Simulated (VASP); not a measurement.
Input of a VASP 6.6.1 run:

INCAR

```
SYSTEM = Mg7FeO8
  PREC = Accurate
  ENCUT = 640
  EDIFF = 1E-6
  ISMEAR = 0
  SIGMA = 0.01
  LREAL = .FALSE.
  LASPH = .TRUE.
  NELM = 300
  ALGO = All
  ISIF = 2
  LWAVE = .FALSE.
  LCHARG = .FALSE.
  GGA = CA
  NBANDS = 49
  GGA_COMPAT = .FALSE.
  ISEARCH = 1
```

Contents of KPOINTS:

```
Automatic mesh
0
G
  1 2 2
  0 0 0
```

The input POSCAR:

```
Mg7FeO8
1.0
    8.5500000000      0.0000000000      0.0000000000
    0.0000000000      4.2750000000      0.0000000000
    0.0000000000      0.0000000000      4.2750000000
Mg O Fe
7 8 1
Direct
    0.0000000000      0.0000000000      0.0000000000
    0.5000000000      0.0000000000      0.0000000000
    0.5000000000      0.5000000000      0.5000000000
    0.2500000000      0.0000000000      0.5000000000
    0.7500000000      0.0000000000      0.5000000000
    0.2500000000      0.5000000000      0.0000000000
    0.7500000000      0.5000000000      0.0000000000
    0.2500000000      0.0000000000      0.0000000000
    0.7500000000      0.0000000000      0.0000000000
    0.2500000000      0.5000000000      0.5000000000
    0.7500000000      0.5000000000      0.5000000000
    0.0000000000      0.0000000000      0.5000000000
    0.5000000000      0.0000000000      0.5000000000
    0.0000000000      0.5000000000      0.0000000000
    0.5000000000      0.5000000000      0.0000000000
    0.0000000000      0.5000000000      0.5000000000
```

Potentials or basis: VASP PAW LDA potentials, release 64 (Mg, O, Fe).

Launch:

```bash
$ cat potpaw_LDA.64/Mg/POTCAR potpaw_LDA.64/O/POTCAR potpaw_LDA.64/Fe/POTCAR > POTCAR
$ mpirun -np 4 vasp_std > vasp.out
```

(1) What does it give for the band gap on the k mesh?

(2) Estimate the pressure.

Results:

(1) zero (bands 35 and 36 overlap by 0.29 eV).

(2) -17.2 GPa.

Caveat: the k points lie up to 0.73 Å⁻¹ apart; the run has no spin polarisation; semilocal functionals often make such compounds metallic where correlation or magnetic order opens a gap, which also shifts bond lengths.

Timing: the LDA single point behind this (16 atoms in its input) took 27 s on 4 MPI ranks of Intel Xeon Platinum 8259CL (Skylake/Cascade Lake). The host was shared, so the time is rough.
